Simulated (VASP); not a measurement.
# CuNiAu in VASP: settings compared, part 2 of 2

VASP 6.6.1.

**4. Single point, PBE**

Contents of INCAR:

```
PREC = Accurate ; ENCUT = 600
EDIFF = 1E-6 ; ISMEAR = -4
SIGMA = 0.1 ; LREAL = F
LASPH = T ; NELM = 120
ALGO = Normal ; ISIF = 2
LWAVE = F ; LCHARG = F
GGA = PE ; NBANDS = 23
GGA_COMPAT = F
```

Contents of KPOINTS:

```
regular mesh
0
Gamma
  4 4 1
```

Contents of POSCAR:

```
CuNiAu
1.0
    2.7458229106      0.0000000000      0.0000000000
   -1.3729114553      2.3779523948      0.0000000000
    0.0000000000      0.0000000000      6.3409791168
Cu Ni Au
1 1 1
Direct
    0.0000000000      0.0000000000      0.3509230000
    0.6666666667      0.3333333333      0.6512210000
    0.3333333333      0.6666666667      0.9978560000
```

Potentials or basis: VASP PAW PBE potentials, release 64 (Cu, Ni, Au).

Started as:

```bash
> cat potpaw_PBE.64/Cu/POTCAR potpaw_PBE.64/Ni/POTCAR potpaw_PBE.64/Au/POTCAR > POTCAR
> mpirun -np 1 vasp_std > vasp.out
```

OUTCAR:

```text
PREC = Accurate
   ENCUT = 600
   EDIFF = 1E-6
   ISMEAR = -4
   LREAL = F
   LASPH = T
   NELM = 120
   ISIF = 2
   GGA = PE

 ion  position               nearest neighbor table
   1  0.000  0.000  0.351-   2 2.48   2 2.48   2 2.48   3 2.74   3 2.74   3 2.74
   2  0.667  0.333  0.651-   1 2.48   1 2.48   1 2.48   3 2.71   3 2.71   3 2.71
   3  0.333  0.667  0.998-   2 2.71   2 2.71   2 2.71   1 2.74   1 2.74   1 2.74

  LATTYP: Found a hexagonal cell.
 ALAT       =     2.7458229106
 C/A-ratio  =     2.3093183076

  Lattice vectors:

 A1 = (   2.7458229106,   0.0000000000,   0.0000000000)
 A2 = (  -1.3729114553,   2.3779523948,   0.0000000000)
 A3 = (   0.0000000000,   0.0000000000,   6.3409791168)

Analysis of symmetry for initial positions (statically):
=====================================================================
 Subroutine PRICEL returns:
 Original cell was already a primitive cell.

 Routine SETGRP: Setting up the symmetry group for a
 hexagonal supercell.

 Subroutine GETGRP returns: Found  6 space group operations
 (whereof  6 operations were pure point group operations)
 out of a pool of 24 trial point group operations.

The static configuration has the point symmetry C_3v.

Analysis of symmetry for dynamics (positions and initial velocities):
=====================================================================
 Subroutine PRICEL returns:
 Original cell was already a primitive cell.

 Routine SETGRP: Setting up the symmetry group for a
 hexagonal supercell.

 Subroutine GETGRP returns: Found  6 space group operations
 (whereof  6 operations were pure point group operations)
 out of a pool of 24 trial point group operations.

The dynamic configuration has the point symmetry C_3v.

 Subroutine INISYM returns: Found  6 space group operations
 (whereof  6 operations are pure point group operations),
 and found     1 'primitive' translations

----------------------------------------------------------------------------------------

                                     Primitive cell

  volume of cell :      41.4030

  direct lattice vectors                    reciprocal lattice vectors
     2.745822911  0.000000000  0.000000000     0.364189546  0.210264933  0.000000000
    -1.372911455  2.377952395  0.000000000     0.000000000  0.420529865  0.000000000
     0.000000000  0.000000000  6.340979117     0.000000000  0.000000000  0.157704352

  length of vectors
     2.745822911  2.745822911  6.340979117     0.420529865  0.420529865  0.157704352

  position of ions in fractional coordinates (direct lattice)
     0.000000000  0.000000000  0.350923000
     0.666666667  0.333333333  0.651221000
     0.333333333  0.666666667  0.997856000

  ion indices of the primitive-cell ions
   primitive index   ion index
                 1           1
                 2           2
                 3           3

----------------------------------------------------------------------------------------

 KPOINTS: regular mesh

Automatic generation of k-mesh.
 Grid dimensions read from file:
 generate k-points for:    4    4    1

 Generating k-lattice:

  Cartesian coordinates                     Fractional coordinates (reciprocal lattice)
     0.091047387  0.052566233  0.000000000     0.250000000  0.000000000  0.000000000
     0.000000000  0.105132466  0.000000000     0.000000000  0.250000000  0.000000000
     0.000000000  0.000000000  0.157704352     0.000000000  0.000000000  1.000000000

  Length of vectors
     0.105132466  0.105132466  0.157704352

  Shift w.r.t. Gamma in fractional coordinates (k-lattice)
     0.000000000  0.000000000  0.000000000

 TETIRR: Found     10 inequivalent tetrahedra from       96

 Subroutine IBZKPT returns following result:
 ===========================================

 Found      4 irreducible k-points:

 Following reciprocal coordinates:
            Coordinates               Weight
  0.000000  0.000000  0.000000      1.000000
  0.250000  0.000000  0.000000      6.000000
  0.500000  0.000000  0.000000      3.000000
  0.250000  0.250000  0.000000      6.000000
   k-points           NKPTS =      4   k-points in BZ     NKDIM =      4   number of bands    NBANDS=     23
   number of dos      NEDOS =    301   number of ions     NIONS =      3
   total plane-waves  NPLWV =  31104
   dimension x,y,z NGX =    24 NGY =   24 NGZ =   54
   dimension x,y,z NGXF=    48 NGYF=   48 NGZF=  108
   ions per type =               1   1   1
   NGX,Y,Z   is equivalent  to a cutoff of  14.53, 14.53, 14.16 a.u.
   NGXF,Y,Z  is equivalent  to a cutoff of  29.06, 29.06, 28.32 a.u.
 SYSTEM =  unknown system
   PREC   = accura    normal or accurate (medium, high low for compatibility)
   ISTART =      0    job   : 0-new  1-cont  2-samecut
   ICHARG =      2    charge: 1-file 2-atom 10-const
   ISPIN  =      1    spin polarized calculation?
   LNONCOLLINEAR =      F non collinear calculations
   LSORBIT =      F    spin-orbit coupling
   LASPH  =      T    aspherical Exc in radial PAW
   ENCUT  =  600.0 eV  44.10 Ry    6.64 a.u.   5.48  5.48 12.66*2*pi/ulx,y,z
   NELM   =    120;   NELMIN=  2; NELMDL= -5     # of ELM steps
   EDIFF  = 0.1E-05   stopping-criterion for ELM
   LREAL  =      F    real-space projection
   EDIFFG = 0.1E-04   stopping-criterion for IOM
   NSW    =      0    number of steps for IOM
   IBRION =     -1    ionic relax: 0-MD 1-quasi-New 2-CG
   NFREE  =      0    steps in history (QN), initial steepest desc. (CG)
   ISIF   =      2    stress and relaxation
   ISYM   =      2    0-nonsym 1-usesym 2-fastsym
   POTIM  = 0.5000    time-step for ionic-motion
   TEBEG  =    0.0;   TEEND  =   0.0 temperature during run
   PSTRESS=    0.0 pullay stress
   NELECT =      32.0000    total number of electrons
   NUPDOWN=      -1.0000    fix difference up-down
   EMIN   =  10.00;   EMAX   =-10.00  energy-range for DOS
   EFERMI =   0.00;   METHOD = LEGACY
   ISMEAR =    -4;   SIGMA  =   0.10  broadening in eV -4-tet -1-fermi 0-gaus
   EFERMI_NEDOS =   21; number of points for ismear=-14 and -15
   IALGO  =     38    algorithm
   IMIX   =      4    mixing-type and parameters
     AMIX     =   0.40;   BMIX     =  1.00
     AMIX_MAG =   1.60;   BMIX_MAG =  1.00
  volume/ion in A,a.u.               =      13.80        93.13
  Fermi-wavevector in a.u.,A,eV,Ry     =   1.502384  2.839093 30.710477  2.257156
  Thomas-Fermi vector in A             =   2.613631
   LORBIT       =      0    0 simple, 1 ext, 2 COOP (PROOUT), +10 PAW based schemes
   GGA     = PE    functional components
   LHFCALC =     F    Hartree Fock is set to
   AEXX    =    0.0000 exact exchange contribution
   IVDW    =     0    specifies the selected vdW correction
   LEPSILON=     F    determine dielectric tensor
   LRPA    =     F    only Hartree local field effects (RPA)
 non-spin polarized calculation
 Fermi weights with tetrahedron method witout Bloechl corrections
  energy-cutoff  :      600.00
  volume of cell :       41.40
 maximum number of plane-waves:      1417
 NGX is ok and might be reduce to    24
   NGX = 11   NGY = 11   NGZ = 25

 number of electron      32.0000001 magnetization

 Free energy of the ion-electron system (eV)
  ---------------------------------------------------
  ext. energy  EPLUGINS =         0.00000000
  ---------------------------------------------------
  free energy    TOTEN  =       -11.37975513 eV

  energy without entropy =      -11.37975513  energy(sigma->0) =      -11.37975513

 E-fermi :   8.6821     XC(G=0): -12.6184

 val. band max:        8.3592997158   @ k =   0.5000   0.0000   0.0000
 cond. band min:       8.7298977233   @ k =   0.2500   0.2500   0.0000
 fundamental gap:      0.3705980076
 Fermi energy:         8.6820670489

 k-point     1 :       0.0000    0.0000    0.0000
  band No.  band energies     occupation
      1      -1.2801      2.00000
      2       1.1404      2.00000
      3       3.3865      2.00000
      4       3.3865      2.00000
      5       3.5608      2.00000
      6       4.6666      2.00000
[... 15 lines left out ...]
     22      27.7005      0.00000
     23      27.7018      0.00000

 k-point     2 :       0.2500    0.0000    0.0000
  band No.  band energies     occupation
      1       0.5423      2.00000
      2       2.1263      2.00000
      3       2.7787      2.00000
      4       3.2752      2.00000
      5       4.6337      2.00000
      6       4.7106      2.00000
[... 15 lines left out ...]
     22      21.5882      0.00000
     23      22.2394      0.00000

 k-point     3 :       0.5000    0.0000    0.0000
  band No.  band energies     occupation
      1       0.8545      2.00000
      2       1.9029      2.00000
      3       3.4647      2.00000
      4       4.5272      2.00000
      5       4.5332      2.00000
      6       4.9625      2.00000
[... 15 lines left out ...]
     22      19.4785      0.00000
     23      20.9479      0.00000

 k-point     4 :       0.2500    0.2500    0.0000
  band No.  band energies     occupation
      1       2.2708      2.00000
      2       2.4781      2.00000
      3       2.9937      2.00000
      4       3.4819      2.00000
      5       3.6877      2.00000
      6       4.9401      2.00000
[... 15 lines left out ...]
     22      18.3572      0.00000
     23      18.8210      0.00000

------------------------ aborting loop because EDIFF is reached ----------------------------------------

  FORCE on cell =-STRESS in cart. coord.  units (eV):
  Direction    XX          YY          ZZ          XY          YZ          ZX
  --------------------------------------------------------------------------------------
  -------------------------------------------------------------------------------------
  Total        1.0829807      1.0829807      1.2487888      0.0000000      0.0000000      0.0000000
  in kB       41.9082276     41.9082276     48.3245239      0.0000000      0.0000000      0.0000000
  external PRESSURE =      44.0469930 kB  Pullay stress =       0.0000000 kB

 VOLUME and BASIS-vectors are now :
 -----------------------------------------------------------------------------
  energy-cutoff  :      600.00
  volume of cell :       41.40
      direct lattice vectors                 reciprocal lattice vectors
     2.745822911  0.000000000  0.000000000     0.364189546  0.210264933  0.000000000
    -1.372911455  2.377952395  0.000000000     0.000000000  0.420529865  0.000000000
     0.000000000  0.000000000  6.340979117     0.000000000  0.000000000  0.157704352

 POSITION                                       TOTAL-FORCE (eV/Angst)
 -----------------------------------------------------------------------------------
      0.00000      0.00000      2.22520        -0.000000      0.000000     -0.042191
      1.37291      0.79265      4.12938        -0.000000      0.000000      0.046890
     -0.00000      1.58530      6.32738         0.000000     -0.000000     -0.004699
 -----------------------------------------------------------------------------------
    total drift:                               -0.000000     -0.000000      0.000113

  FREE ENERGIE OF THE ION-ELECTRON SYSTEM (eV)
  ---------------------------------------------------
  free  energy   TOTEN  =       -11.3797551308 eV

  energy  without entropy=      -11.3797551308  energy(sigma->0) =      -11.37975513
```

It took 23 s on 1 thread of Intel Xeon 8259CL, shared host; peak memory 0.18 GiB.

Results:

| Item | Value |
| --- | --- |
| Free energy | -11.3798 eV |
| Pressure | 4.4 GPa |
| Largest force | 0.047 eV/Å |
| Band gap on the k mesh | zero (band 16 reaches 9.00 eV, above the bottom of band 17 at 7.80 eV) |

Forces on the atoms (eV/Å):
```
Cu   0.000  0.000 -0.042
Ni   0.000  0.000  0.047
Au   0.000  0.000 -0.005
```

Stress tensor (GPa, compression positive):
```
4.19 0.00 0.00
0.00 4.19 0.00
0.00 0.00 4.83
```

Caveat: the k points lie up to 0.99 Å⁻¹ apart; spin-orbit coupling is left out, which moves the levels of the heavy elements.

**5. Single point, PBE**

This run uses another cell than the first one, of 13.65 Å³/atom, 0.989 times its volume.

Contents of INCAR:

```
SYSTEM = CuNiAu
  PREC = Accurate
  ENCUT = 600
  EDIFF = 1E-6
  ISMEAR = 0
  SIGMA = 0.1
  LREAL = .FALSE.
  LASPH = .TRUE.
  NELM = 120
  ALGO = Normal
  ISIF = 2
  LWAVE = .FALSE.
  LCHARG = .TRUE.
  GGA = PE
  LELF = .TRUE.
  LVHAR = .TRUE.
  NBANDS = 23
  GGA_COMPAT = .FALSE.
```

Contents of KPOINTS:

```
regular mesh
0
G
  3 3 1
  0 0 0
```

Contents of POSCAR:

```
CuNiAu
1.0
    2.7299056131      0.0182575771      0.0140812462
   -1.3491412810      2.3616776313      0.0060346349
    0.0325180796      0.0348661049      6.3270314649
Cu Ni Au
1 1 1
Direct
    0.0000000000      0.0000000000      0.3509230000
    0.6666666667      0.3333333333      0.6512210000
    0.3333333333      0.6666666667      0.9978560000
```

Started as:

```bash
> cat potpaw_PBE.64/Cu/POTCAR potpaw_PBE.64/Ni/POTCAR potpaw_PBE.64/Au/POTCAR > POTCAR
> mpirun -np 1 vasp_std > vasp.out
```

Wall time 28 s (1 thread of Intel Xeon 8259CL, shared host); peak memory 0.18 GiB.

It converged, with:

```yaml
Free_energy: -12.1070 eV
Pressure: 2.6 GPa
Largest_force: 0.141 eV/Å
Band_gap_on_the_k_mesh: zero (band 16 reaches 11.13 eV, above the bottom of band 17 at 8.22 eV)
```

Forces in eV/Å, atoms in the order of the input:
```
Cu   0.015  0.000 -0.098
Ni  -0.025 -0.009  0.138
Au   0.010  0.009 -0.040
```

Stress tensor (GPa, compression positive):
```
 3.53 -1.51 -0.54
-1.51  4.28  0.31
-0.54  0.31  0.00
```

Levels at points of the mesh, in eV from the Fermi level:
| k point | band 14 | band 15 | band 16 | band 17 | band 18 | band 19 |
| --- | --- | --- | --- | --- | --- | --- |
| (0.00, 0.00, 0.00) | -1.63 | -0.93 | -0.85 | -0.58 | -0.57 | 9.17 |

Caveat: the k points lie up to 0.99 Å⁻¹ apart; spin-orbit coupling is left out, which moves the levels of the heavy elements. Spin polarisation is off, so any magnetic state and its effect on volume and gap are missing.

**6. Overview**

```tsv
level	cell	k mesh	smearing	gap on the mesh (eV)	pressure (GPa)	largest force (eV/Å)
PBE+D3(BJ)	a = 2.746, b = 2.746, c = 6.341 Å, angles 90.0, 90.0, 120.0°, 3 atoms	3 × 3 × 1	gaussian 0.1 eV	none	-4.9	0.12
PBE	a = 2.746, b = 2.746, c = 6.341 Å, angles 90.0, 90.0, 120.0°, 3 atoms	3 × 3 × 1	gaussian 0.1 eV	none	0.9	0.13
PBE	a = 2.746, b = 2.746, c = 6.341 Å, angles 90.0, 90.0, 120.0°, 3 atoms	4 × 4 × 1	tetrahedron	none	4.4	0.05
PBE	a = 2.730, b = 2.720, c = 6.327 Å, angles 89.7, 89.4, 119.4°, 3 atoms	3 × 3 × 1	gaussian 0.1 eV	none	2.6	0.14
```

Alike in all rows: task single point; potentials or basis VASP PAW PBE potentials, release 64 (Cu, Ni, Au); no spin polarisation; cutoff (eV) 600.

Caveats: all runs use coarse meshes; spin-orbit coupling is left out, which moves the levels of the heavy elements; pairwise dispersion overbinds metals, which lowers pressure and volume (some runs).

Total energies depend on the potentials used, so only differences within one code and one set of settings carry meaning.
